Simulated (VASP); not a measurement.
# Ca (Im-3m) in VASP: further runs

Ca is run at these levels: LDA; tasks: relaxation of cell and atoms.

Everything below comes from runs of VASP 6.6.1. Logs are shortened: lines on timing, memory, paths and dates and some standing lists are left out, and cuts for length are marked.

## 1. The cell of the first run

The structure is cubic, space group Im-3m (No. 229). Conventional cell: a = 3.374 Å, b = 3.374 Å, c = 3.374 Å, α = 90.00°, β = 90.00°, γ = 90.00°. Within 3.8 Å of Ca (site symmetry m-3m) lie 14 Ca at 2.92 to 3.37 Å.

This isn't the form of Ca at room conditions, which is fcc.

## 2. Relaxation of cell and atoms, LDA, target pressure 35 GPa, at which the enthalpy is minimised

INCAR reads:

```
SYSTEM = Ca
  ALGO = Normal
  EDIFF = 1E-7
  EDIFFG = -0.005
  ENCUT = 500
  GGA_COMPAT = .False.
  IBRION = 2
  ISIF = 3
  ISMEAR = -1
  LASPH = .True.
  LCHARG = .False.
  LREAL = .False.
  LWAVE = .False.
  NELM = 120
  NELMIN = 4
  NSW = 32
  PREC = Accurate
  PSTRESS = 350.0
  SIGMA = 0.05
```

KPOINTS reads:

```
k-points
0
Gamma
  16 16 16
  0 0 0
```

POSCAR reads:

```
Ca
1.0
   -1.6868555305      1.6868555305      1.6868555305
    1.6868555305     -1.6868555305      1.6868555305
    1.6868555305      1.6868555305     -1.6868555305
Ca
1
Direct
    0.0000000000      0.0000000000      0.0000000000
```

Potentials or basis: VASP PAW LDA potentials, release 64 (Ca_sv).

Started as:

```bash
$ cat potpaw_LDA.64/Ca_sv/POTCAR > POTCAR
$ mpirun -np 1 vasp_std > vasp.out
```

OUTCAR:

```text
SYSTEM = Ca
   EDIFF = 1E-7
   EDIFFG = -0.005
   ENCUT = 500
   IBRION = 2
   ISIF = 3
   ISMEAR = -1
   LASPH = .True.
   LREAL = .False.
   NELM = 120
   NELMIN = 4
   NSW = 32
   PREC = Accurate
   PSTRESS = 350.0

 ion  position               nearest neighbor table
   1  0.000  0.000  0.000-

  LATTYP: Found a body centered cubic cell.
 ALAT       =     3.3737110610

  Lattice vectors:

 A1 = (  -1.6868555305,   1.6868555305,   1.6868555305)
 A2 = (   1.6868555305,  -1.6868555305,   1.6868555305)
 A3 = (   1.6868555305,   1.6868555305,  -1.6868555305)

Analysis of symmetry for initial positions (statically):
=====================================================================
 Subroutine PRICEL returns:
 Original cell was already a primitive cell.

 Routine SETGRP: Setting up the symmetry group for a
 body centered cubic supercell.

 Subroutine GETGRP returns: Found 48 space group operations
 (whereof 48 operations were pure point group operations)
 out of a pool of 48 trial point group operations.

The static configuration has the point symmetry O_h .

Analysis of symmetry for dynamics (positions and initial velocities):
=====================================================================
 Subroutine PRICEL returns:
 Original cell was already a primitive cell.

 Routine SETGRP: Setting up the symmetry group for a
 body centered cubic supercell.

 Subroutine GETGRP returns: Found 48 space group operations
 (whereof 48 operations were pure point group operations)
 out of a pool of 48 trial point group operations.

The dynamic configuration has the point symmetry O_h .

 Subroutine INISYM returns: Found 48 space group operations
 (whereof 48 operations are pure point group operations),
 and found     1 'primitive' translations

----------------------------------------------------------------------------------------

                                     Primitive cell

  volume of cell :      19.1997

  direct lattice vectors                    reciprocal lattice vectors
    -1.686855530  1.686855530  1.686855530     0.000000000  0.296409497  0.296409497
     1.686855530 -1.686855530  1.686855530     0.296409497  0.000000000  0.296409497
     1.686855530  1.686855530 -1.686855530     0.296409497  0.296409497  0.000000000

  length of vectors
     2.921719484  2.921719484  2.921719484     0.419186331  0.419186331  0.419186331

  position of ions in fractional coordinates (direct lattice)
     0.000000000  0.000000000  0.000000000

  ion indices of the primitive-cell ions
   primitive index   ion index
                 1           1

----------------------------------------------------------------------------------------

 KPOINTS: k-points

Automatic generation of k-mesh.
 Grid dimensions read from file:
 generate k-points for:   16   16   16

 Generating k-lattice:

  Cartesian coordinates                     Fractional coordinates (reciprocal lattice)
     0.000000000  0.018525594  0.018525594     0.062500000  0.000000000  0.000000000
     0.018525594  0.000000000  0.018525594     0.000000000  0.062500000  0.000000000
     0.018525594  0.018525594  0.000000000     0.000000000  0.000000000  0.062500000

  Length of vectors
     0.026199146  0.026199146  0.026199146

  Shift w.r.t. Gamma in fractional coordinates (k-lattice)
     0.000000000  0.000000000  0.000000000

 Subroutine IBZKPT returns following result:
 ===========================================

 Found    145 irreducible k-points:

 Following reciprocal coordinates:
            Coordinates               Weight
  0.000000  0.000000  0.000000      1.000000
  0.062500  0.000000  0.000000     12.000000
  0.125000  0.000000  0.000000     12.000000
  0.187500  0.000000  0.000000     12.000000
  0.250000  0.000000  0.000000     12.000000
  0.312500  0.000000  0.000000     12.000000
[... 16 lines left out ...]
  0.187500  0.187500  0.000000     24.000000
  0.250000  0.187500 -0.000000     48.000000
 [... further k-points ...]
   k-points           NKPTS =    145   k-points in BZ     NKDIM =    145   number of bands    NBANDS=      9
   number of dos      NEDOS =    301   number of ions     NIONS =      1
   total plane-waves  NPLWV =  13824
   dimension x,y,z NGX =    24 NGY =   24 NGZ =   24
   dimension x,y,z NGXF=    48 NGYF=   48 NGZF=   48
   ions per type =               1
   NGX,Y,Z   is equivalent  to a cutoff of  13.66, 13.66, 13.66 a.u.
   NGXF,Y,Z  is equivalent  to a cutoff of  27.31, 27.31, 27.31 a.u.
 SYSTEM =  Ca
   PREC   = accura    normal or accurate (medium, high low for compatibility)
   ISTART =      0    job   : 0-new  1-cont  2-samecut
   ICHARG =      2    charge: 1-file 2-atom 10-const
   ISPIN  =      1    spin polarized calculation?
   LNONCOLLINEAR =      F non collinear calculations
   LSORBIT =      F    spin-orbit coupling
   LASPH  =      T    aspherical Exc in radial PAW
   ENCUT  =  500.0 eV  36.75 Ry    6.06 a.u.   5.33  5.33  5.33*2*pi/ulx,y,z
   NELM   =    120;   NELMIN=  4; NELMDL= -5     # of ELM steps
   EDIFF  = 0.1E-06   stopping-criterion for ELM
   LREAL  =      F    real-space projection
   EDIFFG = -.5E-02   stopping-criterion for IOM
   NSW    =     32    number of steps for IOM
   IBRION =      2    ionic relax: 0-MD 1-quasi-New 2-CG
   NFREE  =      1    steps in history (QN), initial steepest desc. (CG)
   ISIF   =      3    stress and relaxation
   ISYM   =      2    0-nonsym 1-usesym 2-fastsym
   POTIM  = 0.5000    time-step for ionic-motion
   TEBEG  =    0.0;   TEEND  =   0.0 temperature during run
   PSTRESS=  350.0 pullay stress
   NELECT =      10.0000    total number of electrons
   NUPDOWN=      -1.0000    fix difference up-down
   EMIN   =  10.00;   EMAX   =-10.00  energy-range for DOS
   EFERMI =   0.00;   METHOD = LEGACY
   ISMEAR =    -1;   SIGMA  =   0.05  broadening in eV -4-tet -1-fermi 0-gaus
   EFERMI_NEDOS =   21; number of points for ismear=-14 and -15
   IALGO  =     38    algorithm
   IMIX   =      4    mixing-type and parameters
     AMIX     =   0.40;   BMIX     =  1.00
     AMIX_MAG =   1.60;   BMIX_MAG =  1.00
  volume/ion in A,a.u.               =      19.20       129.57
  Fermi-wavevector in a.u.,A,eV,Ry     =   1.317175  2.489101 23.605442  1.734951
  Thomas-Fermi vector in A             =   2.447235
   LORBIT       =      0    0 simple, 1 ext, 2 COOP (PROOUT), +10 PAW based schemes
   GGA     = CA    functional components
   LHFCALC =     F    Hartree Fock is set to
   AEXX    =    0.0000 exact exchange contribution
   IVDW    =     0    specifies the selected vdW correction
   LEPSILON=     F    determine dielectric tensor
   LRPA    =     F    only Hartree local field effects (RPA)
 conjugate gradient relaxation of ions
 non-spin polarized calculation
  energy-cutoff  :      500.00
  volume of cell :       19.20
 maximum number of plane-waves:       496
 NGX is ok and might be reduce to    24

--------------------------------------- Ionic step        1  -------------------------------------------

 number of electron      10.0000001 magnetization

 Free energy of the ion-electron system (eV)
  ---------------------------------------------------
  ext. energy  EPLUGINS =         0.00000000
  ---------------------------------------------------
  free energy    TOTEN  =        -0.90204612 eV

  energy without entropy =       -0.89654013  energy(sigma->0) =       -0.89929312

------------------------ aborting loop because EDIFF is reached ----------------------------------------

  FORCE on cell =-STRESS in cart. coord.  units (eV):
  Direction    XX          YY          ZZ          XY          YZ          ZX
  --------------------------------------------------------------------------------------
  -------------------------------------------------------------------------------------
  Total        4.2135745      4.2135745      4.2135745      0.0000000     -0.0000000     -0.0000000
  in kB      351.6151684    351.6151684    351.6151684      0.0000000     -0.0000000     -0.0000000
  external PRESSURE =       1.6151684 kB  Pullay stress =     350.0000000 kB

 VOLUME and BASIS-vectors are now :
 -----------------------------------------------------------------------------
  energy-cutoff  :      500.00
  volume of cell :       19.20
      direct lattice vectors                 reciprocal lattice vectors
    -1.686855530  1.686855530  1.686855530     0.000000000  0.296409497  0.296409497
     1.686855530 -1.686855530  1.686855530     0.296409497  0.000000000  0.296409497
     1.686855530  1.686855530 -1.686855530     0.296409497  0.296409497  0.000000000
[... 44 lines left out ...]
  FREE ENERGIE OF THE ION-ELECTRON SYSTEM (eV)
  ---------------------------------------------------
  free  energy   TOTEN  =        -0.9138179796 eV

  energy  without entropy=       -0.9083090981  energy(sigma->0) =       -0.91106354

  enthalpy is  TOTEN    =         3.2921612650 eV   P V=        4.2059792446

--------------------------------------- Ionic step        3  -------------------------------------------

 number of electron      10.0000001 magnetization

 Free energy of the ion-electron system (eV)
  ---------------------------------------------------
  ext. energy  EPLUGINS =         0.00000000
  ---------------------------------------------------
  free energy    TOTEN  =        -0.90960355 eV

  energy without entropy =       -0.90409592  energy(sigma->0) =       -0.90684974

 E-fermi :   5.8183     XC(G=0): -10.9731

 val. band max:        5.8140298859   @ k =  -0.3750  -0.4375   0.1875
 cond. band min:       5.8566875303   @ k =  -0.3750  -0.4375   0.1250
 fundamental gap:      0.0426576445
 Fermi energy:         5.8182915972

 k-point     1 :       0.0000    0.0000    0.0000
  band No.  band energies     occupation
      1     -34.4090      2.00000
      2     -14.8227      2.00000
      3     -14.8227      2.00000
      4     -14.8227      2.00000
      5       1.2936      2.00000
      6       9.0831      0.00000
      7       9.0831      0.00000
      8       9.0831      0.00000
      9      11.3918      0.00000

 k-point     2 :       0.0625    0.0000    0.0000
  band No.  band energies     occupation
      1     -34.3946      2.00000
      2     -14.8959      2.00000
      3     -14.8423      2.00000
      4     -14.8239      2.00000
      5       1.4492      2.00000
      6       8.9765      0.00000
      7       9.0375      0.00000
      8       9.2188      0.00000
      9      11.2386      0.00000
[... 253 lines left out ...]
 k-point    24 :       0.2500    0.1875   -0.0000
  band No.  band energies     occupation
      1     -34.0619      2.00000
      2     -16.1664      2.00000
      3     -15.3597      2.00000
      4     -14.9717      2.00000
      5       4.8960      2.00000
      6       6.8796      0.00000
      7       7.5389      0.00000
      8      10.9801      0.00000
      9      12.2045      0.00000

 [... further k-points ...]

------------------------ aborting loop because EDIFF is reached ----------------------------------------

  FORCE on cell =-STRESS in cart. coord.  units (eV):
  Direction    XX          YY          ZZ          XY          YZ          ZX
  --------------------------------------------------------------------------------------
  -------------------------------------------------------------------------------------
  Total        4.2012672      4.2012672      4.2012672     -0.0000000     -0.0000000     -0.0000000
  in kB      349.9590944    349.9590944    349.9590944     -0.0000000     -0.0000000     -0.0000000
  external PRESSURE =      -0.0409056 kB  Pullay stress =     350.0000000 kB

 VOLUME and BASIS-vectors are now :
 -----------------------------------------------------------------------------
  energy-cutoff  :      500.00
  volume of cell :       19.23
      direct lattice vectors                 reciprocal lattice vectors
    -1.687865634  1.687865634  1.687865634     0.000000000  0.296232111  0.296232111
     1.687865634 -1.687865634  1.687865634     0.296232111  0.000000000  0.296232111
     1.687865634  1.687865634 -1.687865634     0.296232111  0.296232111  0.000000000

 POSITION                                       TOTAL-FORCE (eV/Angst)
 -----------------------------------------------------------------------------------
     -0.00000      0.00000      0.00000         0.000000      0.000000      0.000000
 -----------------------------------------------------------------------------------
    total drift:                                0.000000      0.000000      0.000000

  FREE ENERGIE OF THE ION-ELECTRON SYSTEM (eV)
  ---------------------------------------------------
  free  energy   TOTEN  =        -0.9096035534 eV

  energy  without entropy=       -0.9040959222  energy(sigma->0) =       -0.90684974

  enthalpy is  TOTEN    =         3.2921547358 eV   P V=        4.2017582892

 reached required accuracy - stopping structural energy minimisation
```

Run time: 44 s. Hardware: 1 thread of Intel Xeon 8481C, shared host; peak memory 0.15 GiB.

Results:

- Free energy: -0.9096 eV
- Relaxed volume: 19.23 Å³/atom
- Relaxed cell: a = 2.923 Å, b = 2.923 Å, c = 2.923 Å, α = 109.47°, β = 109.47°, γ = 109.47°
- Space group after relaxing (to 0.1 Å): Im-3m (No. 229)
- Energy change on relaxing (the run minimises the enthalpy): -7.6 meV/atom
- Ionic steps: 3
- Pressure after relaxing: 35.0 GPa
- Band gap on the k mesh: zero (bands 5 and 6 overlap by 2.46 eV)

Step by step:
```tsv
step	energy change (eV)	largest force (eV/Å)	pressure (GPa)	volume (Å³)
1	0.0000	0.0000	35.16	19.20
2	-0.0118	0.0000	34.90	19.25
3	-0.0076	0.0000	35.00	19.23
```

Final structure:
```
CELL_PARAMETERS angstrom
-1.68787 1.68787 1.68787
1.68787 -1.68787 1.68787
1.68787 1.68787 -1.68787
ATOMIC_POSITIONS crystal
Ca 0.00000 0.00000 0.00000
```

Levels at points of the mesh, in eV from the Fermi level:
```
           k point  band 2  band 3  band 4  band 5  band 6  band 7  band 8  band 9
(0.00, 0.00, 0.00)  -20.64  -20.64  -20.64   -4.52    3.26    3.26    3.26    5.57
(0.50, 0.00, 0.00)  -22.35  -21.13  -20.67   -1.54    1.16    2.76    5.74    6.37
(0.50, 0.50, 0.50)  -21.73  -21.73  -21.73   -1.47   -1.47    7.69    7.69    7.69
```

Caveat: the cell is relaxed towards a set pressure, so the run minimises the enthalpy, not the energy.

## 3. Relaxation of cell and atoms, LDA, target pressure 35 GPa, at which the enthalpy is minimised

This run uses another cell than the first one, of 19.11 Å³/atom.

INCAR reads:

```
PREC = Accurate ; ENCUT = 500
EDIFF = 1E-7 ; ISMEAR = -1
SIGMA = 0.05 ; LREAL = False
LASPH = True ; NELM = 120
ALGO = Normal ; ISIF = 3
LWAVE = False ; LCHARG = False
GGA = CA ; IBRION = 2
NSW = 60 ; EDIFFG = -0.005
PSTRESS = 350.0 ; GGA_COMPAT = False
NELMIN = 4
```

KPOINTS reads:

```
Automatic mesh
0
Gamma
  16 16 16
```

POSCAR reads:

```
Ca
1.0
   -1.6843340099      1.6843340099      1.6843340099
    1.6843340099     -1.6843340099      1.6843340099
    1.6843340099      1.6843340099     -1.6843340099
Ca
1
Direct
    0.0000000000      0.0000000000      0.0000000000
```

Potentials or basis: VASP PAW LDA potentials, release 64 (Ca_sv).

Started as:

```bash
$ cat potpaw_LDA.64/Ca_sv/POTCAR > POTCAR
$ mpirun -np 1 vasp_std > vasp.out
```

Run time: 38 s. Hardware: 1 thread of Intel Xeon 8481C, shared host; peak memory 0.15 GiB.

It converged, with:

| Item | Value |
| --- | --- |
| Free energy | -0.9096 eV |
| Relaxed volume | 19.23 Å³/atom |
| Relaxed cell | a = 2.923 Å, b = 2.923 Å, c = 2.923 Å, α = 109.47°, β = 109.47°, γ = 109.47° |
| Space group after relaxing (to 0.1 Å) | Im-3m (No. 229) |
| Energy change on relaxing (the run minimises the enthalpy) | -26.5 meV/atom |
| Ionic steps | 3 |
| Pressure after relaxing | 35.0 GPa |
| Band gap on the k mesh | zero (bands 5 and 6 overlap by 2.46 eV) |

Step by step:
```tsv
step	energy change (eV)	largest force (eV/Å)	pressure (GPa)	volume (Å³)
1	0.0000	0.0000	35.61	19.11
2	-0.0442	0.0000	34.58	19.32
3	-0.0265	0.0000	35.00	19.23
```

Final structure:
```yaml
crystal:
  lattice:
    - [-1.68786, 1.68786, 1.68786]
    - [1.68786, -1.68786, 1.68786]
    - [1.68786, 1.68786, -1.68786]
  atoms:
    - { symbol: Ca, position: [0.00000, 0.00000, 0.00000] }
```

Levels at points of the mesh, in eV from the Fermi level:
| k point | band 1 | band 2 | band 3 | band 4 | band 5 | band 6 | band 7 | band 8 | band 9 |
| --- | --- | --- | --- | --- | --- | --- | --- | --- | --- |
| (0.00, 0.00, 0.00) | -40.23 | -20.64 | -20.64 | -20.64 | -4.52 | 3.26 | 3.26 | 3.26 | 5.57 |
| (0.50, 0.00, 0.00) | -39.83 | -22.35 | -21.13 | -20.67 | -1.54 | 1.16 | 2.76 | 5.74 | 6.36 |
| (0.50, 0.50, 0.50) | -39.58 | -21.73 | -21.73 | -21.73 | -1.47 | -1.47 | 7.69 | 7.69 | 7.69 |

Caveat: the cell is relaxed towards a set pressure, so the run minimises the enthalpy, not the energy.

The gap in the log of VASP goes by the Fermi energy; the results here count the filled bands.